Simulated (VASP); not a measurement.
# ZnIn3 (I4/mmm) in VASP: notebook

The runs below take ZnIn3 through single point, with LDA.

All numbers are computed with VASP 6.6.1; they aren't measurements. Logs are shortened: lines on timing, memory, paths and dates and some standing lists are left out, and cuts for length are marked.

## 1. The cell of the first run

The structure is tetragonal, space group I4/mmm (No. 139). The conventional cell has a = 4.522 Å, b = 4.522 Å, c = 9.668 Å, α = 90.00°, β = 90.00°, γ = 90.00°. Zn (site symmetry 4/mmm) has 12 In at 3.20 to 3.31 Å within 4.2 Å. Within 4.2 Å of In (site symmetry -4m2) lie 8 In at 3.20 to 3.31 Å and 4 Zn at 3.31 Å. In (site symmetry 4/mmm) has 4 Zn at 3.20 Å and 8 In at 3.31 Å within 4.2 Å.

## 2. Single point, LDA

Contents of INCAR:

```
ALGO = Normal ; EDIFF = 1E-6
ENCUT = 500 ; GGA_COMPAT = F
ISIF = 2 ; ISMEAR = -1
LASPH = T ; LCHARG = F
LREAL = F ; LWAVE = F
NBANDS = 34 ; NELM = 120
PREC = Accurate ; SIGMA = 0.05
```

Contents of KPOINTS:

```
k-points
0
Gamma
  3 3 3
```

Contents of POSCAR:

```
ZnIn3
1.0
   -2.2611130000      2.2611130000      4.8342060000
    2.2611130000     -2.2611130000      4.8342060000
    2.2611130000      2.2611130000     -4.8342060000
Zn In
1 3
Direct
    0.0000000000      0.0000000000      0.0000000000
    0.7500000000      0.2500000000      0.5000000000
    0.2500000000      0.7500000000      0.5000000000
    0.5000000000      0.5000000000      0.0000000000
```

Potentials or basis: VASP PAW LDA potentials, release 64 (Zn, In_d).

Launch:

```sh
$ cat potpaw_LDA.64/Zn/POTCAR potpaw_LDA.64/In_d/POTCAR > POTCAR
$ mpirun -np 1 vasp_std > vasp.out
```

OUTCAR:

```text
EDIFF = 1E-6
   ENCUT = 500
   ISIF = 2
   ISMEAR = -1
   LASPH = T
   LREAL = F
   NELM = 120
   PREC = Accurate

 ion  position               nearest neighbor table
   1  0.000  0.000  0.000-   4 3.20   4 3.20   4 3.20   4 3.20   3 3.31   2 3.31   3 3.31   3 3.31
                             2 3.31   2 3.31   3 3.31   2 3.31
   2  0.750  0.250  0.500-   3 3.20   3 3.20   3 3.20   3 3.20   4 3.31   1 3.31   4 3.31   1 3.31
                             4 3.31   4 3.31   1 3.31   1 3.31
   3  0.250  0.750  0.500-   2 3.20   2 3.20   2 3.20   2 3.20   4 3.31   1 3.31   4 3.31   4 3.31
                             1 3.31   1 3.31   4 3.31   1 3.31
   4  0.500  0.500  0.000-   1 3.20   1 3.20   1 3.20   1 3.20   3 3.31   2 3.31   3 3.31   2 3.31
                             3 3.31   3 3.31   2 3.31   2 3.31

  LATTYP: Found a body centered tetragonal cell.
 ALAT       =     4.5222260000
 C/A-ratio  =     2.1379762975

  Lattice vectors:

 A1 = (  -2.2611130000,   2.2611130000,   4.8342060000)
 A2 = (   2.2611130000,  -2.2611130000,   4.8342060000)
 A3 = (   2.2611130000,   2.2611130000,  -4.8342060000)

Analysis of symmetry for initial positions (statically):
=====================================================================
 Subroutine PRICEL returns:
 Original cell was already a primitive cell.

 Routine SETGRP: Setting up the symmetry group for a
 body centered tetragonal supercell.

 Subroutine GETGRP returns: Found 16 space group operations
 (whereof 16 operations were pure point group operations)
 out of a pool of 16 trial point group operations.

The static configuration has the point symmetry D_4h.

Analysis of symmetry for dynamics (positions and initial velocities):
=====================================================================
 Subroutine PRICEL returns:
 Original cell was already a primitive cell.

 Routine SETGRP: Setting up the symmetry group for a
 body centered tetragonal supercell.

 Subroutine GETGRP returns: Found 16 space group operations
 (whereof 16 operations were pure point group operations)
 out of a pool of 16 trial point group operations.

The dynamic configuration has the point symmetry D_4h.

 Subroutine INISYM returns: Found 16 space group operations
 (whereof 16 operations are pure point group operations),
 and found     1 'primitive' translations

----------------------------------------------------------------------------------------

                                     Primitive cell

  volume of cell :      98.8621

  direct lattice vectors                    reciprocal lattice vectors
    -2.261113000  2.261113000  4.834206000     0.000000000  0.221130036  0.103429601
     2.261113000 -2.261113000  4.834206000     0.221130036  0.000000000  0.103429601
     2.261113000  2.261113000 -4.834206000     0.221130036  0.221130036  0.000000000

  length of vectors
     5.796103143  5.796103143  5.796103143     0.244123279  0.244123279  0.312725097

  position of ions in fractional coordinates (direct lattice)
     0.000000000  0.000000000  0.000000000
     0.750000000  0.250000000  0.500000000
     0.250000000  0.750000000  0.500000000
     0.500000000  0.500000000  0.000000000

  ion indices of the primitive-cell ions
   primitive index   ion index
                 1           1
                 2           2
                 3           3
                 4           4

----------------------------------------------------------------------------------------

 KPOINTS: k-points

Automatic generation of k-mesh.
 Grid dimensions read from file:
 generate k-points for:    3    3    3

 Generating k-lattice:

  Cartesian coordinates                     Fractional coordinates (reciprocal lattice)
     0.000000000  0.073710012  0.034476534     0.333333333 -0.000000000  0.000000000
     0.073710012  0.000000000  0.034476534    -0.000000000  0.333333333  0.000000000
     0.073710012  0.073710012  0.000000000     0.000000000  0.000000000  0.333333333

  Length of vectors
     0.081374426  0.081374426  0.104241699

  Shift w.r.t. Gamma in fractional coordinates (k-lattice)
     0.000000000  0.000000000  0.000000000

 Subroutine IBZKPT returns following result:
 ===========================================

 Found      6 irreducible k-points:

 Following reciprocal coordinates:
            Coordinates               Weight
  0.000000  0.000000  0.000000      1.000000
  0.333333 -0.000000  0.000000      8.000000
  0.333333  0.333333  0.000000      8.000000
 -0.333333  0.333333  0.000000      4.000000
 -0.333333  0.333333  0.333333      4.000000
 -0.333333 -0.333333  0.333333      2.000000
   k-points           NKPTS =      6   k-points in BZ     NKDIM =      6   number of bands    NBANDS=     34
   number of dos      NEDOS =    301   number of ions     NIONS =      4
   total plane-waves  NPLWV =  74088
   dimension x,y,z NGX =    42 NGY =   42 NGZ =   42
   dimension x,y,z NGXF=    84 NGYF=   84 NGZF=   84
   ions per type =               1   3
   NGX,Y,Z   is equivalent  to a cutoff of  12.05, 12.05, 12.05 a.u.
   NGXF,Y,Z  is equivalent  to a cutoff of  24.09, 24.09, 24.09 a.u.
 SYSTEM =  unknown system
   PREC   = accura    normal or accurate (medium, high low for compatibility)
   ISTART =      0    job   : 0-new  1-cont  2-samecut
   ICHARG =      2    charge: 1-file 2-atom 10-const
   ISPIN  =      1    spin polarized calculation?
   LNONCOLLINEAR =      F non collinear calculations
   LSORBIT =      F    spin-orbit coupling
   LASPH  =      T    aspherical Exc in radial PAW
   ENCUT  =  500.0 eV  36.75 Ry    6.06 a.u.  10.57 10.57 10.57*2*pi/ulx,y,z
   NELM   =    120;   NELMIN=  2; NELMDL= -5     # of ELM steps
   EDIFF  = 0.1E-05   stopping-criterion for ELM
   LREAL  =      F    real-space projection
   EDIFFG = 0.1E-04   stopping-criterion for IOM
   NSW    =      0    number of steps for IOM
   IBRION =     -1    ionic relax: 0-MD 1-quasi-New 2-CG
   NFREE  =      0    steps in history (QN), initial steepest desc. (CG)
   ISIF   =      2    stress and relaxation
   ISYM   =      2    0-nonsym 1-usesym 2-fastsym
   POTIM  = 0.5000    time-step for ionic-motion
   TEBEG  =    0.0;   TEEND  =   0.0 temperature during run
   PSTRESS=    0.0 pullay stress
   NELECT =      51.0000    total number of electrons
   NUPDOWN=      -1.0000    fix difference up-down
   EMIN   =  10.00;   EMAX   =-10.00  energy-range for DOS
   EFERMI =   0.00;   METHOD = LEGACY
   ISMEAR =    -1;   SIGMA  =   0.05  broadening in eV -4-tet -1-fermi 0-gaus
   EFERMI_NEDOS =   21; number of points for ismear=-14 and -15
   IALGO  =     38    algorithm
   IMIX   =      4    mixing-type and parameters
     AMIX     =   0.40;   BMIX     =  1.00
     AMIX_MAG =   1.60;   BMIX_MAG =  1.00
  volume/ion in A,a.u.               =      24.72       166.79
  Fermi-wavevector in a.u.,A,eV,Ry     =   1.312971  2.481155 23.454971  1.723892
  Thomas-Fermi vector in A             =   2.443326
   LORBIT       =      0    0 simple, 1 ext, 2 COOP (PROOUT), +10 PAW based schemes
   GGA     = CA    functional components
   LHFCALC =     F    Hartree Fock is set to
   AEXX    =    0.0000 exact exchange contribution
   IVDW    =     0    specifies the selected vdW correction
   LEPSILON=     F    determine dielectric tensor
   LRPA    =     F    only Hartree local field effects (RPA)
 non-spin polarized calculation
  energy-cutoff  :      500.00
  volume of cell :       98.86
 maximum number of plane-waves:      2541
 NGX is ok and might be reduce to    42

 number of electron      50.9999999 magnetization

 Free energy of the ion-electron system (eV)
  ---------------------------------------------------
  ext. energy  EPLUGINS =         0.00000000
  ---------------------------------------------------
  free energy    TOTEN  =       -10.44608104 eV

  energy without entropy =      -10.39861882  energy(sigma->0) =      -10.42234993

 E-fermi :   6.0897     XC(G=0): -10.4996

 val. band max:        6.0614732848   @ k =   0.0000   0.0000   0.0000
 cond. band min:       6.1062353347   @ k =   0.3333   0.3333   0.0000
 fundamental gap:      0.0447620498
 Fermi energy:         6.0897484494

 k-point     1 :       0.0000    0.0000    0.0000
  band No.  band energies     occupation
      1      -8.8082      2.00000
      2      -8.6691      2.00000
      3      -8.6507      2.00000
      4      -8.5789      2.00000
      5      -8.5789      2.00000
      6      -8.5445      2.00000
[... 26 lines left out ...]
     33      11.2385      0.00000
     34      14.8183      0.00000

 k-point     2 :       0.3333   -0.0000    0.0000
  band No.  band energies     occupation
      1      -8.6640      2.00000
      2      -8.6591      2.00000
      3      -8.6433      2.00000
      4      -8.5617      2.00000
      5      -8.5512      2.00000
      6      -8.5090      2.00000
[... 26 lines left out ...]
     33      12.0347      0.00000
     34      12.8323      0.00000

 k-point     3 :       0.3333    0.3333    0.0000
  band No.  band energies     occupation
      1      -8.6772      2.00000
      2      -8.6645      2.00000
      3      -8.6145      2.00000
      4      -8.5985      2.00000
      5      -8.5737      2.00000
      6      -8.5168      2.00000
[... 26 lines left out ...]
     33      12.2651      0.00000
     34      13.9344      0.00000

 k-point     4 :      -0.3333    0.3333    0.0000
  band No.  band energies     occupation
      1      -8.6891      2.00000
      2      -8.6358      2.00000
      3      -8.6072      2.00000
      4      -8.5705      2.00000
      5      -8.5473      2.00000
      6      -8.5235      2.00000
[... 26 lines left out ...]
     33      13.1827      0.00000
     34      13.2648      0.00000

 k-point     5 :      -0.3333    0.3333    0.3333
  band No.  band energies     occupation
      1      -8.7079      2.00000
      2      -8.6558      2.00000
      3      -8.6468      2.00000
      4      -8.6276      2.00000
      5      -8.5715      2.00000
      6      -8.5197      2.00000
[... 26 lines left out ...]
     33      11.2488      0.00000
     34      11.5390      0.00000

 k-point     6 :      -0.3333   -0.3333    0.3333
  band No.  band energies     occupation
      1      -8.7956      2.00000
      2      -8.7283      2.00000
      3      -8.7113      2.00000
      4      -8.7113      2.00000
      5      -8.6043      2.00000
      6      -8.5641      2.00000
[... 26 lines left out ...]
     33      12.1364      0.00000
     34      14.6735      0.00000

------------------------ aborting loop because EDIFF is reached ----------------------------------------

  FORCE on cell =-STRESS in cart. coord.  units (eV):
  Direction    XX          YY          ZZ          XY          YZ          ZX
  --------------------------------------------------------------------------------------
  -------------------------------------------------------------------------------------
  Total       -1.8961862     -1.8961862     -1.8845802      0.0000000      0.0000000      0.0000000
  in kB      -30.7299524    -30.7299524    -30.5418638      0.0000000      0.0000000      0.0000000
  external PRESSURE =     -30.6672562 kB  Pullay stress =       0.0000000 kB

 VOLUME and BASIS-vectors are now :
 -----------------------------------------------------------------------------
  energy-cutoff  :      500.00
  volume of cell :       98.86
      direct lattice vectors                 reciprocal lattice vectors
    -2.261113000  2.261113000  4.834206000     0.000000000  0.221130036  0.103429601
     2.261113000 -2.261113000  4.834206000     0.221130036  0.000000000  0.103429601
     2.261113000  2.261113000 -4.834206000     0.221130036  0.221130036  0.000000000

 POSITION                                       TOTAL-FORCE (eV/Angst)
 -----------------------------------------------------------------------------------
      0.00000      0.00000      0.00000        -0.000000      0.000000     -0.000000
      0.00000      2.26111      2.41710         0.000000     -0.000000     -0.000000
      2.26111      0.00000      2.41710        -0.000000     -0.000000      0.000000
      0.00000      0.00000      4.83421        -0.000000      0.000000     -0.000000
 -----------------------------------------------------------------------------------
    total drift:                               -0.000000     -0.000000      0.000000

  FREE ENERGIE OF THE ION-ELECTRON SYSTEM (eV)
  ---------------------------------------------------
  free  energy   TOTEN  =       -10.4460810402 eV

  energy  without entropy=      -10.3986188184  energy(sigma->0) =      -10.42234993
```

It took 21 s on 1 thread of Intel Xeon (Emerald Rapids), shared host; peak memory 0.21 GiB.

What came out:

| Property | Result |
| --- | --- |
| Free energy | -10.4461 eV |
| Pressure | -3.1 GPa |
| Band gap on the k mesh | zero (an odd number of electrons rules out a gap without spin polarisation) |

Caveat: the k points lie up to 0.51 Å⁻¹ apart, too coarse for converged energies and pressures of a metal; spin-orbit coupling is left out, which moves the levels of the heavy elements.

## 3. Single point, LDA

Contents of INCAR:

```
SYSTEM = ZnIn3
  ALGO = Normal
  EDIFF = 1E-6
  ENCUT = 500
  GGA_COMPAT = .FALSE.
  ISIF = 2
  ISMEAR = -1
  LASPH = .TRUE.
  LCHARG = .FALSE.
  LREAL = .FALSE.
  LWAVE = .FALSE.
  NBANDS = 34
  NELM = 120
  PREC = Accurate
  SIGMA = 0.05
```

Contents of KPOINTS:

```
k-points
0
G
  6 6 6
  0 0 0
```

POSCAR is that of step 2.

Potentials or basis: VASP PAW LDA potentials, release 64 (Zn, In_d).

Launch:

```sh
$ cat potpaw_LDA.64/Zn/POTCAR potpaw_LDA.64/In_d/POTCAR > POTCAR
$ mpirun -np 1 vasp_std > vasp.out
```

Run time: 1.8 min. Hardware: 1 thread of Intel Xeon (Emerald Rapids), shared host; peak memory 0.25 GiB.

It converged, with:

* Free energy: -10.9674 eV
* Pressure: -4.4 GPa
* Band gap on the k mesh: zero (an odd number of electrons rules out a gap without spin polarisation)

Stress tensor (GPa, compression positive):
```
-4.18  0.00  0.00
 0.00 -4.18  0.00
 0.00  0.00 -4.79
```

Levels at points of the mesh, in eV from the Fermi level:
| k point | band 23 | band 24 | band 25 | band 26 | band 27 | band 28 |
| --- | --- | --- | --- | --- | --- | --- |
| (0.00, 0.00, 0.00) | -2.29 | -0.98 | -0.25 | 0.10 | 0.10 | 0.71 |
| (0.50, 0.00, 0.00) | -3.54 | -3.18 | 1.00 | 1.14 | 1.26 | 1.40 |
| (0.50, 0.50, 0.00) | -4.13 | -3.25 | -3.24 | -2.85 | 1.43 | 1.67 |
| (0.50, 0.50, 0.50) | -1.60 | -1.60 | -1.38 | -0.79 | 4.16 | 4.16 |

Caveat: the cell stands under tension; spin-orbit coupling is left out, which moves the levels of the heavy elements.

## 4. Single point, LDA

Contents of INCAR:

```
ALGO     = Normal         # electronic algorithm
EDIFF    = 1E-6           # SCF threshold, eV
ENCUT    = 500            # plane-wave cutoff, eV
GGA      = CA             # functional
GGA_COMPAT= F            
ISIF     = 2              # what is computed and relaxed
ISMEAR   = -1             # smearing method
LASPH    = T              # aspherical terms in the spheres
LCHARG   = F              # write CHGCAR
LREAL    = F              # projectors in reciprocal space
LWAVE    = F              # write WAVECAR
NBANDS   = 34             # bands
NELM     = 120            # most SCF steps
PREC     = Accurate       # precision mode
SIGMA    = 0.05           # smearing width, eV
```

Contents of KPOINTS:

```
k-points
0
Gamma
  4 4 4
```

POSCAR is that of step 3.

Launch:

```sh
$ cat potpaw_LDA.64/Zn/POTCAR potpaw_LDA.64/In_d/POTCAR > POTCAR
$ mpirun -np 1 vasp_std > vasp.out
```

Wall time 49 s (1 thread of Intel Xeon 8481C, shared host); peak memory 0.22 GiB.

Results (log left out):

| Item | Value |
| --- | --- |
| Free energy | -10.8970 eV |
| Pressure | -3.5 GPa |
| Band gap on the k mesh | zero (an odd number of electrons rules out a gap without spin polarisation) |

Stress tensor (GPa, compression positive):
```
-5.06  0.00  0.00
 0.00 -5.06  0.00
 0.00  0.00 -0.32
```

Levels at points of the mesh, in eV from the Fermi level:
| k point | band 22 | band 23 | band 24 | band 25 | band 26 | band 27 | band 28 | band 29 | band 30 | band 31 |
| --- | --- | --- | --- | --- | --- | --- | --- | --- | --- | --- |
| (0.00, 0.00, 0.00) | -2.35 | -2.27 | -0.98 | -0.23 | 0.09 | 0.09 | 0.74 | 0.74 | 2.21 | 2.28 |
| (0.50, 0.00, 0.00) | -6.50 | -3.52 | -3.17 | 1.01 | 1.15 | 1.27 | 1.40 | 3.97 | 4.05 | 4.34 |
| (0.50, 0.50, 0.00) | -5.16 | -4.13 | -3.24 | -3.24 | -2.83 | 1.44 | 1.68 | 2.02 | 2.32 | 8.27 |
| (0.50, 0.50, 0.50) | -6.87 | -1.60 | -1.60 | -1.37 | -0.77 | 4.17 | 4.17 | 4.47 | 4.56 | 5.88 |

Caveat: the k points lie up to 0.38 Å⁻¹ apart, too coarse for converged energies and pressures of a metal; spin-orbit coupling is left out, which moves the levels of the heavy elements.

## 5. Overview

| k mesh | gap on the mesh (eV) | pressure (GPa) |
| --- | --- | --- |
| 3 × 3 × 3 | none | -3.1 |
| 6 × 6 × 6 | none | -4.4 |
| 4 × 4 × 4 | none | -3.5 |

Alike in all rows: task single point; level LDA; potentials or basis VASP PAW LDA potentials, release 64 (Zn, In_d); no spin polarisation; cell as given; cutoff (eV) 500; smearing fermi-dirac 0.05 eV.

Caveats: some runs use coarse meshes; spin-orbit coupling is left out, which moves the levels of the heavy elements; the cell stands under tension (at least some runs).

Total energies depend on the potentials used, so only differences within one code and one set of settings carry meaning.

The gap in the log of VASP goes by the Fermi energy; the results here count the filled bands.